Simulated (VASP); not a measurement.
# CrSiS (P-6m2) in VASP: further runs, part 3 of 3

VASP 6.6.1. Earlier steps stand in the parts before.

### 5 Single point, PBE, collinear spin, ferromagnetic start

This run uses another cell than the first one, of 14.85 Å³/atom.

File INCAR:

```
SYSTEM = CrSiS
ALGO = Normal
EDIFF = 1E-6
ENCUT = 500
GGA = PE
GGA_COMPAT = .False.
ISIF = 2
ISMEAR = 0
ISPIN = 2
LASPH = .True.
LCHARG = .False.
LMAXMIX = 4
LORBIT = 11
LREAL = .False.
LWAVE = .False.
MAGMOM = 3 0 0
NBANDS = 22
NELM = 200
PREC = Accurate
SIGMA = 0.15
```

File KPOINTS:

```
k-points
0
Gamma
  5 5 4
  0 0 0
```

File POSCAR:

```
CrSiS
1.0
    4.0983019951     -0.0000000033      0.0000000000
   -2.0491509947      3.5492336418      0.0000000000
    0.0000000000      0.0000000000      3.0631743959
Cr Si S
1 1 1
Direct
    0.0000000000      0.0000000000      0.0000000000
    0.3333333333      0.6666666667      0.0000000000
    0.6666666667      0.3333333333      0.5000000000
```

Potentials or basis: VASP PAW PBE potentials, release 64 (Cr_pv, Si, S).

On the command line:

```bash
$ cat potpaw_PBE.64/Cr_pv/POTCAR potpaw_PBE.64/Si/POTCAR potpaw_PBE.64/S/POTCAR > POTCAR
$ mpirun -np 1 vasp_std > vasp.out
```

OUTCAR:

```text
SYSTEM = CrSiS
   EDIFF = 1E-6
   ENCUT = 500
   GGA = PE
   ISIF = 2
   ISMEAR = 0
   ISPIN = 2
   LASPH = .True.
   LORBIT = 11
   LREAL = .False.
   NELM = 200
   PREC = Accurate

 ion  position               nearest neighbor table
   1  0.000  0.000  0.000-   2 2.37   2 2.37   2 2.37   3 2.82   3 2.82   3 2.82   3 2.82   3 2.82
                             3 2.82
   2  0.333  0.667  0.000-   1 2.37   1 2.37   1 2.37   3 2.82   3 2.82   3 2.82   3 2.82   3 2.82
                             3 2.82
   3  0.667  0.333  0.500-   2 2.82   2 2.82   1 2.82   1 2.82   2 2.82   2 2.82   1 2.82   1 2.82
                             1 2.82   1 2.82   2 2.82   2 2.82

  LATTYP: Found a hexagonal cell.
 ALAT       =     4.0983019951
 C/A-ratio  =     0.7474252506

  Lattice vectors:

 A1 = (   4.0983019951,  -0.0000000033,   0.0000000000)
 A2 = (  -2.0491509947,   3.5492336418,   0.0000000000)
 A3 = (   0.0000000000,   0.0000000000,   3.0631743959)

Analysis of symmetry for initial positions (statically):
=====================================================================
 Subroutine PRICEL returns:
 Original cell was already a primitive cell.

 Routine SETGRP: Setting up the symmetry group for a
 hexagonal supercell.

 Subroutine GETGRP returns: Found 12 space group operations
 (whereof 12 operations were pure point group operations)
 out of a pool of 24 trial point group operations.

The static configuration has the point symmetry D_3h.

Analysis of symmetry for dynamics (positions and initial velocities):
=====================================================================
 Subroutine PRICEL returns:
 Original cell was already a primitive cell.

 Routine SETGRP: Setting up the symmetry group for a
 hexagonal supercell.

 Subroutine GETGRP returns: Found 12 space group operations
 (whereof 12 operations were pure point group operations)
 out of a pool of 24 trial point group operations.

The dynamic configuration has the point symmetry D_3h.
[... 149 lines left out ...]
  ---------------------------------------------------
  free energy    TOTEN  =       -17.38720886 eV

  energy without entropy =      -17.36323765  energy(sigma->0) =      -17.37522326

 E-fermi :   8.7898     XC(G=0): -11.4935

 val. band max:        8.7660078911   @ k =   0.4000   0.2000   0.5000
 cond. band min:       8.8525518438   @ k =   0.2000  -0.0000   0.0000
 fundamental gap:      0.0865439528
 Fermi energy:         8.7898130004

 spin component 1

 k-point     1 :       0.0000    0.0000    0.0000
  band No.  band energies     occupation
      1     -34.7719      1.00000
      2     -34.6197      1.00000
      3     -34.6197      1.00000
      4      -6.3897      1.00000
      5       2.6805      1.00000
      6       3.6200      1.00000
[... 364 lines left out ...]
     21      19.5701      0.00000
     22      20.0300      0.00000
 Fermi energy:         8.7898130004

 spin component 2

 k-point     1 :       0.0000    0.0000    0.0000
  band No.  band energies     occupation
      1     -32.9572      1.00000
      2     -32.9572      1.00000
      3     -32.7065      1.00000
      4      -6.4276      1.00000
      5       2.5971      1.00000
      6       3.7477      1.00000
[... 364 lines left out ...]
     21      19.7123      0.00000
     22      19.9351      0.00000

------------------------ aborting loop because EDIFF is reached ----------------------------------------

  FORCE on cell =-STRESS in cart. coord.  units (eV):
  Direction    XX          YY          ZZ          XY          YZ          ZX
  --------------------------------------------------------------------------------------
  -------------------------------------------------------------------------------------
  Total        0.0117048      0.0117048     -0.0359726     -0.0000000      0.0000000      0.0000000
  in kB        0.4208841      0.4208841     -1.2935177     -0.0000000      0.0000000      0.0000000
  external PRESSURE =      -0.1505831 kB  Pullay stress =       0.0000000 kB

 VOLUME and BASIS-vectors are now :
 -----------------------------------------------------------------------------
  energy-cutoff  :      500.00
  volume of cell :       44.56
      direct lattice vectors                 reciprocal lattice vectors
     4.098301995 -0.000000003  0.000000000     0.244003493  0.140875482  0.000000000
    -2.049150995  3.549233642  0.000000000     0.000000000  0.281750964  0.000000000
     0.000000000  0.000000000  3.063174396     0.000000000  0.000000000  0.326458722

 POSITION                                       TOTAL-FORCE (eV/Angst)
 -----------------------------------------------------------------------------------
      0.00000      0.00000      0.00000        -0.000000      0.000000      0.000000
      0.00000      2.36616      0.00000         0.000000     -0.000000      0.000000
      2.04915      1.18308      1.53159        -0.000000      0.000000      0.000000
 -----------------------------------------------------------------------------------
    total drift:                               -0.000000      0.000000      0.000000

  FREE ENERGIE OF THE ION-ELECTRON SYSTEM (eV)
  ---------------------------------------------------
  free  energy   TOTEN  =       -17.3872088629 eV

  energy  without entropy=      -17.3632376476  energy(sigma->0) =      -17.37522326

 total charge

# of ion       s       p       d       tot
------------------------------------------
    1        0.297   6.220   4.277  10.794
    2        0.847   0.795   0.000   1.643
    3        1.413   2.140   0.000   3.553
--------------------------------------------------
tot          2.558   9.155   4.277  15.989

 magnetization (x)

# of ion       s       p       d       tot
------------------------------------------
    1        0.012   0.010   1.759   1.781
    2       -0.020  -0.069   0.000  -0.089
    3        0.012  -0.057   0.000  -0.045
--------------------------------------------------
tot          0.004  -0.116   1.759   1.647
```

OSZICAR:

```text
N       E                     dE             d eps       ncg     rms          rms(c)
DAV:   1     0.157209926060E+03    0.15721E+03   -0.10566E+04  1320   0.922E+02
DAV:   2    -0.113721145933E+02   -0.16858E+03   -0.16143E+03  1410   0.267E+02
DAV:   3    -0.188722703770E+02   -0.75002E+01   -0.73825E+01  1608   0.588E+01
DAV:   4    -0.189684771111E+02   -0.96207E-01   -0.96107E-01  1552   0.695E+00
DAV:   5    -0.189700086954E+02   -0.15316E-02   -0.15315E-02  1712   0.889E-01    0.206E+01
DAV:   6    -0.257565692802E+02   -0.67866E+01   -0.85697E+01  1494   0.494E+01    0.296E+01
DAV:   7    -0.173851086765E+02    0.83715E+01   -0.54675E+01  1488   0.484E+01    0.708E+00
DAV:   8    -0.173373890951E+02    0.47720E-01   -0.16077E+00  1488   0.631E+00    0.425E+00
DAV:   9    -0.173669145571E+02   -0.29525E-01   -0.95990E-02  1556   0.172E+00    0.212E+00
DAV:  10    -0.173852642432E+02   -0.18350E-01   -0.10342E-01  1710   0.143E+00    0.566E-01
DAV:  11    -0.173870303436E+02   -0.17661E-02   -0.63878E-03  1518   0.487E-01    0.269E-01
DAV:  12    -0.173871224855E+02   -0.92142E-04   -0.65936E-04  1620   0.162E-01    0.142E-01
DAV:  13    -0.173872030288E+02   -0.80543E-04   -0.25756E-04  1558   0.877E-02    0.596E-02
DAV:  14    -0.173872078521E+02   -0.48233E-05   -0.61304E-05  1606   0.439E-02    0.257E-02
DAV:  15    -0.173872089809E+02   -0.11289E-05   -0.91026E-06  1470   0.202E-02    0.895E-03
DAV:  16    -0.173872088629E+02    0.11800E-06   -0.90250E-07   846   0.507E-03
   1 F= -.17387209E+02 E0= -.17375223E+02  d E =-.239712E-01  mag=     1.6849
```

Run time: 18 s. Hardware: 1 thread of Intel Xeon (Emerald Rapids), shared host; peak memory 0.18 GiB.

What came out:

```
Free energy                                           : -17.3872 eV
Pressure                                              : 0.0 GPa
Net moment                                            : 1.69 μB per cell
Site moments                                          : Cr +1.78; Si -0.09; S -0.04 μB
Valence electrons inside the program's atomic spheres : Cr 10.79; Si 1.64; S 3.55
```

Stress tensor (GPa, compression positive):
```
 0.04  0.00  0.00
 0.00  0.04  0.00
 0.00  0.00 -0.13
```

Caveat: the k points lie up to 0.51 Å⁻¹ apart; a cell with one magnetic atom can't hold antiferromagnetic order, which such compounds often take. With open d or f shells a metallic result of PBE can be an artefact of self-interaction; +U or a hybrid may open a gap.

### 6 Single point, PBE, collinear spin, ferromagnetic start

This run uses another cell than the first one, of 13.90 Å³/atom.

File INCAR:

```
SYSTEM = CrSiS
PREC = Accurate ; ENCUT = 500
EDIFF = 1E-6 ; ISMEAR = 0
SIGMA = 0.15 ; LREAL = .FALSE.
LASPH = .TRUE. ; NELM = 200
ALGO = Normal ; ISIF = 2
LWAVE = .FALSE. ; LCHARG = .FALSE.
ISPIN = 2 ; MAGMOM = 3 0 0
LORBIT = 11 ; LMAXMIX = 4
GGA = PE ; NBANDS = 22
GGA_COMPAT = .FALSE.
```

File KPOINTS:

```
regular mesh
0
G
  4 4 3
  0 0 0
```

File POSCAR:

```
CrSiS
1.0
    3.9755190746      0.0000000000      0.0000000000
   -1.9877595373      3.4429005119      0.0000000000
    0.0000000000      0.0000000000      3.0474799290
Cr Si S
1 1 1
Direct
    0.3333333333      0.6666666667      0.5000000000
    0.0000000000      0.0000000000      0.0000000000
    0.6666666667      0.3333333333      0.5000000000
```

Potentials or basis: VASP PAW PBE potentials, release 64 (Cr_pv, Si, S).

On the command line:

```bash
$ cat potpaw_PBE.64/Cr_pv/POTCAR potpaw_PBE.64/Si/POTCAR potpaw_PBE.64/S/POTCAR > POTCAR
$ mpirun -np 1 vasp_std > vasp.out
```

OUTCAR:

```text
SYSTEM = CrSiS
   PREC = Accurate
   ENCUT = 500
   EDIFF = 1E-6
   ISMEAR = 0
   LREAL = .FALSE.
   LASPH = .TRUE.
   NELM = 200
   ISIF = 2
   ISPIN = 2
   LORBIT = 11
   GGA = PE

 ion  position               nearest neighbor table
   1  0.333  0.667  0.500-   3 2.30   3 2.30   3 2.30   2 2.76   2 2.76   2 2.76   2 2.76   2 2.76
                             2 2.76
   2  0.000  0.000  0.000-   1 2.76   3 2.76   1 2.76   3 2.76   3 2.76   3 2.76   1 2.76   1 2.76
                             3 2.76   3 2.76   1 2.76   1 2.76
   3  0.667  0.333  0.500-   1 2.30   1 2.30   1 2.30   2 2.76   2 2.76   2 2.76   2 2.76   2 2.76
                             2 2.76

  LATTYP: Found a hexagonal cell.
 ALAT       =     3.9755190746
 C/A-ratio  =     0.7665615161

  Lattice vectors:

 A1 = (   3.9755190746,   0.0000000000,   0.0000000000)
 A2 = (  -1.9877595373,   3.4429005119,   0.0000000000)
 A3 = (   0.0000000000,   0.0000000000,   3.0474799290)

Analysis of symmetry for initial positions (statically):
[... 587 lines left out ...]
------------------------ aborting loop because EDIFF is reached ----------------------------------------

  FORCE on cell =-STRESS in cart. coord.  units (eV):
  Direction    XX          YY          ZZ          XY          YZ          ZX
  --------------------------------------------------------------------------------------
  -------------------------------------------------------------------------------------
  Total       -1.3152674     -1.3152674     -1.1177435      0.0000000     -0.0000000      0.0000000
  in kB      -50.5202492    -50.5202492    -42.9332312      0.0000000     -0.0000000      0.0000000
  external PRESSURE =     -47.9912432 kB  Pullay stress =       0.0000000 kB

 VOLUME and BASIS-vectors are now :
 -----------------------------------------------------------------------------
  energy-cutoff  :      500.00
  volume of cell :       41.71
      direct lattice vectors                 reciprocal lattice vectors
     3.975519075  0.000000000  0.000000000     0.251539480  0.145226386  0.000000000
    -1.987759537  3.442900512  0.000000000     0.000000000  0.290452773  0.000000000
     0.000000000  0.000000000  3.047479929     0.000000000  0.000000000  0.328139979

 POSITION                                       TOTAL-FORCE (eV/Angst)
 -----------------------------------------------------------------------------------
     -0.00000      2.29527      1.52374         0.000000     -0.000000      0.000000
      0.00000      0.00000      0.00000        -0.000000     -0.000000      0.000000
      1.98776      1.14763      1.52374        -0.000000      0.000000      0.000000
 -----------------------------------------------------------------------------------
    total drift:                               -0.000001      0.000001     -0.000000

  FREE ENERGIE OF THE ION-ELECTRON SYSTEM (eV)
  ---------------------------------------------------
  free  energy   TOTEN  =       -18.3762841832 eV

  energy  without entropy=      -18.3206183165  energy(sigma->0) =      -18.34845125

 total charge

# of ion       s       p       d       tot
------------------------------------------
    1        0.303   6.297   4.249  10.850
    2        0.845   0.674   0.000   1.519
    3        1.346   2.305   0.000   3.651
--------------------------------------------------
tot          2.495   9.277   4.249  16.021

 magnetization (x)

# of ion       s       p       d       tot
------------------------------------------
    1        0.000   0.000   0.002   0.002
    2        0.000  -0.000   0.000   0.000
    3        0.000   0.000   0.000   0.000
--------------------------------------------------
tot          0.000   0.000   0.002   0.003
```

stdout:

```text
POSCAR found type information on POSCAR CrSiS
 POSCAR found :  3 types and       3 ions
 scaLAPACK will be used
 LDA part: xc-table for (Slater+PW92), standard interpolation
 POSCAR, INCAR and KPOINTS ok, starting setup
 FFT: planning ... GRIDC
 FFT: planning ... GRID_SOFT
 FFT: planning ... GRID
 WAVECAR not read
 entering main loop
```

Run time: 29 s. Hardware: 1 thread of Intel Xeon 8481C, shared host; peak memory 0.18 GiB.

What came out:

| Quantity | Value |
| --- | --- |
| Free energy | -18.3763 eV |
| Pressure | -4.8 GPa |
| Band gap on the k mesh | zero (filled and empty bands overlap) |
| Net moment | 0.00 μB per cell |
| Valence electrons inside the program's atomic spheres | Cr 10.85; Si 1.52; S 3.65 |

Stress tensor (GPa, compression positive):
```
-5.05  0.00  0.00
 0.00 -5.05  0.00
 0.00  0.00 -4.29
```

Levels at points of the mesh, in eV from the Fermi level:
Spin up:
| k point | band 9 | band 10 | band 11 | band 12 | band 13 | band 14 |
| --- | --- | --- | --- | --- | --- | --- |
| (0.00, 0.00, 0.00) | -1.58 | -0.09 | -0.09 | 0.10 | 0.10 | 2.56 |
| (0.50, 0.00, 0.00) | -1.91 | -1.23 | -0.05 | 1.10 | 1.14 | 3.52 |
Spin down:
| k point | band 8 | band 9 | band 10 | band 11 | band 12 | band 13 | band 14 | band 15 |
| --- | --- | --- | --- | --- | --- | --- | --- | --- |
| (0.00, 0.00, 0.00) | -1.76 | -1.58 | -0.09 | -0.09 | 0.10 | 0.10 | 2.56 | 2.56 |
| (0.50, 0.00, 0.00) | -2.12 | -1.91 | -1.23 | -0.05 | 1.11 | 1.14 | 3.52 | 4.79 |

Caveat: the k points lie up to 0.69 Å⁻¹ apart; the moments typed at the start vanished in this run. With open d or f shells a metallic result of PBE can be an artefact of self-interaction; +U or a hybrid may open a gap.

### 7 The runs side by side

```tsv
task	cell	k mesh	gap on the mesh (eV)	pressure (GPa)	moment (μB)
single point	a = 3.978, b = 3.978, c = 3.018 Å, angles 90.0, 90.0, 120.0°, 3 atoms, atomic positions A	4 × 4 × 4	none	0.0	1.75
relaxation of cell and atoms	relaxed from a = 2.917, b = 2.917, c = 6.619 Å, angles 90.0, 90.0, 120.0°, 3 atoms, atomic positions B	5 × 5 × 2	none	0.0	4.27
single point	a = 4.098, b = 4.098, c = 3.063 Å, angles 90.0, 90.0, 120.0°, 3 atoms, atomic positions C	5 × 5 × 4	none	0.0	1.69
```

Alike in all rows: level PBE; potentials or basis VASP PAW PBE potentials, release 64 (Cr_pv, Si, S); spin collinear, ferromagnetic start; cutoff (eV) 500; smearing gaussian 0.15 eV.

Caveats: all runs use coarse meshes; a cell with one magnetic atom can't hold antiferromagnetic order, which such compounds often take; the volume moved by over 15 % at a fixed basis, so the end points are rough (at least some runs).

Absolute energies hang on the potentials; compare differences alone.

The gap in the log of VASP goes by the Fermi energy; the results here count the filled bands.